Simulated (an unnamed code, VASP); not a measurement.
PbO in VASP and in the unnamed code

File POSCAR:

```
PbO
1.0
    3.6181561545      0.0000000000      0.0000000000
   -1.8090780772      3.1334151446      0.0000000000
    0.0000000000      0.0000000000      6.3515547832
Pb O
2 2
Direct
    0.3333333333      0.6666666667      0.2500000000
    0.6666666667      0.3333333333      0.7500000000
    0.0000000000      0.0000000000      0.0000000000
    0.0000000000      0.0000000000      0.5000000000
```

Contents of INCAR.step1:

```
SYSTEM = PbO
ALGO     = Normal         ! electronic algorithm
EDIFF    = 1E-4           ! SCF threshold, eV
ENCUT    = 520            ! plane-wave cutoff, eV
GGA      = PE             ! functional
ISMEAR   = 0              ! smearing method
LASPH    = .True.         ! aspherical terms in the spheres
LCHARG   = .False.        ! write CHGCAR
LREAL    = .False.        ! projectors in reciprocal space
LWAVE    = .True.         ! write WAVECAR
NBANDS   = 28             ! bands
NELM     = 80             ! most SCF steps
PREC     = Accurate       ! precision mode
SIGMA    = 0.05           ! smearing width, eV
```

Contents of INCAR.step2:

```
SYSTEM = PbO
ALGO     = Normal         ! electronic algorithm
EDIFF    = 1E-6           ! SCF threshold, eV
ENCUT    = 520            ! plane-wave cutoff, eV
ISIF     = 2              ! what is computed and relaxed
ISMEAR   = 0              ! smearing method
ISTART   = 1            
LASPH    = .True.         ! aspherical terms in the spheres
LCHARG   = .False.        ! write CHGCAR
LMIXTAU  = .True.       
LREAL    = .False.        ! projectors in reciprocal space
LWAVE    = .False.        ! write WAVECAR
METAGGA  = R2SCAN         ! meta-GGA
NBANDS   = 28             ! bands
NELM     = 80             ! most SCF steps
PREC     = Accurate       ! precision mode
SIGMA    = 0.05           ! smearing width, eV
```

KPOINTS

```
k-points
0
Gamma
  10 10 6
  0 0 0
```

Input for the unnamed code:

```yaml
crystal:
  lattice:
    - [3.6181561545, 0.0, 0.0]
    - [-1.8090780772, 3.1334151446, 0.0]
    - [0.0, 0.0, 6.3515547832]
  atoms:
    - { symbol: Pb, position: [0.3333333333, 0.6666666667, 0.25] }
    - { symbol: Pb, position: [0.6666666667, 0.3333333333, 0.75] }
    - { symbol: O, position: [0.0, 0.0, 0.0] }
    - { symbol: O, position: [0.0, 0.0, 0.5] }
basis:
  ecutwfc: 500
  ecutrho_ratio: 4
kpoints:
  mp_grid: { grid: [10, 10, 6] }
hamiltonian:
  xc: r2scan
scf:
  occupations: { method: gaussian, width: 0.05 }
output:
  forces: true
  stress: true
  eigenvalues: true
  populations: true
  write_density: true
  write_potential: true
  elf: true
  volumetric_format: npy
```

Alike in both runs: task single point; functional r2SCAN; k mesh 10 × 10 × 6; occupations gaussian, width 0.05 eV; no spin polarisation.

```csv
,VASP,unnamed code
version,VASP 6.6.1,unnamed code
potentials or method,"VASP PAW PBE potentials, release 64 (Pb_d, O)","scalar-relativistic, plane waves, PAW"
plane-wave cutoff (eV),520,500
valence electrons in the cell,40,40
```

```tsv
	VASP	unnamed code	unnamed code less VASP
gap on the k mesh at the Fermi level (eV)	0.31	0.31	-0.001
least direct gap on the mesh (eV)	0.38	0.38	0.000
pressure (GPa)	-2.7	-2.8	-0.16
traceless stress, the component that is largest in VASP (GPa)	-0.19	-0.21	-0.022
```

VASP's potentials were made for PBE, not for r2SCAN. The functional is the same, so the differences come from potentials, cutoffs and numerics.

Spin-orbit coupling is off throughout.

How long it took:

|  | VASP | unnamed code |
| --- | --- | --- |
| wall time | not given | 7.4 s |
| run on | 1 core | 2 threads |
| processor | AMD EPYC 7R13 (Zen 3) | Arm Neoverse V2 |
| launch command | `mpirun -np 1 vasp_std > vasp.out` | `dft run input.yaml --threads 2 --pin off --max-ram 2662MiB --backend cpu --events-out ev --progress --plain --runs-dir out` |

Each run was timed once on a host shared with other jobs, which can slow it. A run may also have computed things that aren't shown. The unnamed code was a development build. These times show the scale of the cost.
